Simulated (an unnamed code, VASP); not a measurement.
## GaP in VASP and in the unnamed code

File INCAR:

```
  ALGO = Normal
  EDIFF = 1E-6
  ENCUT = 500
  GGA_COMPAT = False
  ISIF = 2
  ISMEAR = 0
  LASPH = True
  LCHARG = False
  LREAL = False
  LWAVE = False
  NBANDS = 16
  NELM = 120
  PREC = Accurate
  SIGMA = 0.01
```

The input KPOINTS:

```
k-points
0
Gamma
  9 9 9
```

File POSCAR:

```
GaP
1.0
    0.0423602005      2.7283841611      2.7283841611
    2.7283841611      0.0423602005      2.7283841611
    2.7283841611      2.7283841611      0.0423602005
Ga P
1 1
Direct
    0.0010092067      0.0010092067      0.0010092067
    0.2489907933      0.2489907933      0.2489907933
```

Input for the unnamed code:

```yaml
crystal:
  lattice:
    - [0.0423602005, 2.7283841611, 2.7283841611]
    - [2.7283841611, 0.0423602005, 2.7283841611]
    - [2.7283841611, 2.7283841611, 0.0423602005]
  atoms:
    - { symbol: Ga, position: [0.0010092067, 0.0010092067, 0.0010092067] }
    - { symbol: P, position: [0.2489907933, 0.2489907933, 0.2489907933] }
basis:
  ecutwfc: 420
kpoints:
  mp_grid: { grid: [9, 9, 9] }
  band_path:
    path:
      - [0.0, 0.0, 0.0]
      - [0.0, 0.0, 0.0]
      - [0.0, 0.0, 0.0]
      - [0.0, 0.0, 0.0]
      - [0.0, 0.0, 0.0]
      - [0.0, 0.0, 0.0]
      - [0.0, 0.0, 0.0]
      - [0.0, 0.0, 0.0]
      - [0.0, 0.0, 0.0]
      - [0.0, 0.0, 0.0]
      - [0.0, 0.0, 0.0]
      - [0.0, 0.0, 0.0]
      - [0.0, 0.0, 0.0]
      - [0.0, 0.0, 0.0]
      - [0.0, 0.0, 0.0]
      - [0.0, 0.0, 0.0]
      - [0.0, 0.0, 0.0]
      - [0.0, 0.0, 0.0]
      - [0.0, 0.0, 0.0]
      - [0.0, 0.0, 0.0]
      - [0.0, 0.0, 0.0]
      - [0.0, 0.0, 0.0]
      - [0.0, 0.0, 0.0]
      - [0.0, 0.0, 0.0]
      - [0.0, 0.0, 0.0]
      - [0.0, 0.0, 0.0]
      - [0.3, 0.3, 0.0]
      - [0.3166666667, 0.3166666667, 0.0]
      - [0.3333333333, 0.3333333333, 0.0]
      - [0.35, 0.35, 0.0]
      - [0.3666666667, 0.3666666667, 0.0]
      - [0.3833333333, 0.3833333333, 0.0]
      - [0.4, 0.4, 0.0]
      - [0.4166666667, 0.4166666667, 0.0]
      - [0.4333333333, 0.4333333333, 0.0]
      - [0.45, 0.45, 0.0]
      - [0.4666666667, 0.4666666667, 0.0]
      - [0.4833333333, 0.4833333333, 0.0]
      - [0.5, 0.5, 0.0]
      - [0.0, 0.3, 0.3]
      - [0.0, 0.3166666667, 0.3166666667]
      - [0.0, 0.3333333333, 0.3333333333]
      - [0.0, 0.35, 0.35]
      - [0.0, 0.3666666667, 0.3666666667]
      - [0.0, 0.3833333333, 0.3833333333]
      - [0.0, 0.4, 0.4]
      - [0.0, 0.4166666667, 0.4166666667]
      - [0.0, 0.4333333333, 0.4333333333]
      - [0.0, 0.45, 0.45]
      - [0.0, 0.4666666667, 0.4666666667]
      - [0.0, 0.4833333333, 0.4833333333]
      - [0.0, 0.5, 0.5]
      - [0.5, 0.5, 0.5]
      - [0.5, 0.5, 0.5]
      - [0.5, 0.5, 0.5]
      - [0.5, 0.5, 0.5]
      - [0.5, 0.5, 0.5]
      - [0.5, 0.5, 0.5]
      - [0.5, 0.5, 0.5]
      - [0.5, 0.5, 0.5]
      - [0.5, 0.5, 0.5]
      - [0.5, 0.5, 0.5]
      - [0.5, 0.5, 0.5]
      - [0.5, 0.5, 0.5]
      - [0.5, 0.5, 0.5]
      - [0.0, 0.0, 0.5]
      - [0.0, 0.0, 0.5]
      - [0.0, 0.0, 0.5]
      - [0.0, 0.0, 0.5]
      - [0.0, 0.0, 0.5]
      - [0.0, 0.0, 0.5]
      - [0.0, 0.0, 0.5]
      - [0.0, 0.0, 0.5]
      - [0.0, 0.0, 0.5]
      - [0.0, 0.0, 0.5]
      - [0.0, 0.0, 0.5]
      - [0.0, 0.0, 0.5]
      - [0.0, 0.0, 0.5]
    npoints: 1
hamiltonian:
  xc: lda
  pseudopotentials: { kind: paw }
scf:
  occupations: { method: fixed }
  n_extra_bands: 5
output:
  eigenvalues: true
```

Alike in both runs: task single point; functional LDA; k mesh 9 × 9 × 9; no spin polarisation.

|  | VASP | unnamed code |
| --- | --- | --- |
| version | VASP 6.6.1 | unnamed code |
| potentials or method | VASP PAW LDA potentials, release 64 (Ga_d, P), cutoff 500 eV | scalar-relativistic, plane waves, PAW |
| occupations | gaussian, width 0.01 eV | fixed |
| valence electrons in the cell | 18 | 18 |

|  | VASP | unnamed code | unnamed code less VASP |
| --- | --- | --- | --- |
| gap on the k mesh at the Fermi level (eV) | 1.31 | 1.31 | 0.000 |
| least direct gap on the mesh (eV) | 1.71 | 1.68 | -0.027 |

LDA's correlation is that of Perdew and Zunger in VASP and of Perdew and Wang (1992) in the unnamed code.

Cost of the runs:

|  | VASP | unnamed code |
| --- | --- | --- |
| wall time | not given | 2.6 s |
| run on | 1 core | 4 threads |
| processor | Intel Xeon 8259CL | Intel Xeon Platinum 8259CL (Skylake/Cascade Lake) |
| launch command | `mpirun -np 1 vasp_std > vasp.out` | `dft run input.yaml --threads 4 --pin off --max-ram 8192MiB --backend cpu --events-out ev --progress --plain --runs-dir out` |

Each time is that of a single run on a shared host, so it is rough. A time includes anything else that the run computed. The unnamed code was a development build.
